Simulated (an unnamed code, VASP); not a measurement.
# BaB2Ir2: VASP beside the unnamed code

File INCAR:

```
SYSTEM = BaB2Ir2
PREC = Accurate
ENCUT = 560
EDIFF = 1E-6
ISMEAR = -1
SIGMA = 0.1
LREAL = .False.
LASPH = .True.
NELM = 120
ALGO = Normal
ISIF = 2
LWAVE = .False.
LCHARG = .False.
NBANDS = 33
GGA_COMPAT = .False.
```

The input KPOINTS:

```
Automatic mesh
0
Gamma
  9 9 9
  0 0 0
```

Contents of POSCAR:

```
BaB2Ir2
1.0
    0.0000000000      3.9843420000      0.0000000000
    3.9843420000      0.0000000000      0.0000000000
    1.9921710000      1.9921710000     -5.7246290000
Ir Ba B
2 1 2
Direct
    0.7500000000      0.2500000000      0.5000000000
    0.2500000000      0.7500000000      0.5000000000
    0.0000000000      0.0000000000      0.0000000000
    0.3190000000      0.3190000000      0.3620000000
    0.6810000000      0.6810000000      0.6380000000
```

Input for the unnamed code:

```yaml
crystal:
  lattice:
    - [0.0, 3.984342, 0.0]
    - [3.984342, 0.0, 0.0]
    - [1.992171, 1.992171, -5.724629]
  atoms:
    - { symbol: Ir, position: [0.75, 0.25, 0.5] }
    - { symbol: Ir, position: [0.25, 0.75, 0.5] }
    - { symbol: Ba, position: [0.0, 0.0, 0.0] }
    - { symbol: B, position: [0.319, 0.319, 0.362] }
    - { symbol: B, position: [0.681, 0.681, 0.638] }
  symmetry: { tolerance: 0.0003 }
kpoints:
  mp_grid: { grid: [9, 9, 9], shift: [0, 0, 0] }
  band_path:
    path:
      - [0.0, 0.0, 0.0]
      - [0.5, 0.5, 0.5]
      - [0.5, 0.5, 0.25]
      - [0.0, 0.5, 0.0]
      - [0.0, 0.0, 0.0]
      - [0.0, 0.0, -0.5]
      - [0.0, 0.43944799, -0.280276]
      - [0.0, 0.56055201, 0.280276]
      - [0.0, 0.0, 0.0]
      - [0.5, 0.5, 0.5]
      - [0.43944799, 0.56055201, 0.5]
    npoints: 6
magnetization:
  spin_polarized: false
scf:
  occupations: { method: fermi_dirac }
  lower_state_search: "off"
  max_iter: 200
hamiltonian:
  pseudopotentials: { kind: paw }
  xc: lda
basis:
  ecutwfc: 420
  fft_grid_basis: typed
output:
  forces: true
  stress: true
  eigenvalues: true
  bader: true
  populations: true
  elf: true
  write_potential: true
  volumetric_format: npy
  dos:
    e_range: [-12, 8]
    de: 0.05
    projected: { site_lists: { B: [B], Ba: [Ba], Ir: [Ir] } }
checkpoint:
  read: saved_state
```

Alike in both runs: task single point; functional LDA; k mesh 9 × 9 × 9; no spin polarisation.

|  | VASP | unnamed code |
| --- | --- | --- |
| version | VASP 6.6.1 | unnamed code |
| potentials or method | VASP PAW LDA potentials, release 64 (Ir_sv_GW, Ba_sv, B) | PAW plane waves |
| plane-wave cutoff (eV) | 560 | 420 |
| occupations | fermi-dirac, width 0.1 eV | fermi-dirac |
| valence electrons in the cell | 50 | 50 |

|  | VASP | unnamed code | unnamed code less VASP |
| --- | --- | --- | --- |
| pressure (GPa) | -10.0 | -10.3 | -0.31 |
| traceless stress, the component that is largest in VASP (GPa) | 4.17 | 4.07 | -0.098 |
| rms of the force components (eV/Å) | 0.211 | 0.221 | +0.0100 |

LDA's correlation is that of Perdew and Zunger in VASP and of Perdew and Wang (1992) in the unnamed code. Atom by atom the forces differ by 0.010 eV/Å (rms over components).

Neither program's run includes spin-orbit coupling.
